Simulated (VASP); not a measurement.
A run of VASP 6.6.1 is set up as follows.

INCAR

```
SYSTEM = CsPbBr3
PREC = Accurate
ENCUT = 520
EDIFF = 1E-6
ISMEAR = 0
SIGMA = 0.05
LREAL = .False.
LASPH = .True.
NELM = 60
ALGO = Normal
ISIF = 2
LWAVE = .False.
LCHARG = .False.
GGA = PE
NBANDS = 30
```

The input KPOINTS:

```
regular mesh
0
Gamma
  6 6 6
  0 0 0
```

Contents of POSCAR:

```
CsPbBr3
1.0
    5.7232500000      0.0000000000      0.0000000000
    0.0000000000      5.7232500000      0.0000000000
    0.0000000000      0.0000000000      5.5765000000
Cs Pb Br
1 1 3
Direct
    0.0000000000      0.0000000000      0.0000000000
    0.5000000000      0.5000000000      0.5000000000
    0.0000000000      0.5000000000      0.5000000000
    0.5000000000      0.0000000000      0.5000000000
    0.5000000000      0.5000000000      0.0000000000
```

Potentials or basis: VASP PAW PBE potentials, release 64 (Cs_sv, Pb_d, Br).

Command:

```bash
$ cat potpaw_PBE.64/Cs_sv/POTCAR potpaw_PBE.64/Pb_d/POTCAR potpaw_PBE.64/Br/POTCAR > POTCAR
$ mpirun -np 1 vasp_std > vasp.out
```

What does it give for the pressure?

4.7 GPa.

Estimate the band gap on the k mesh.

0.96 eV.

Stress tensor (GPa, compression positive):
```
4.05 0.00 0.00
0.00 4.05 0.00
0.00 0.00 6.03
```

Caveat: the cell differs from its parent crystal (strain -0.025 along x and y, -0.050 along z); the cell stands under pressure; spin-orbit coupling is left out, which moves the levels of the heavy elements. A k mesh can miss the band edges.

Run time: the PBE single point behind this (5 atoms in its input) took 1.8 min (wall time) on one MPI rank of Intel Xeon 6975P-C (Granite Rapids). The host was shared, so the time is rough.
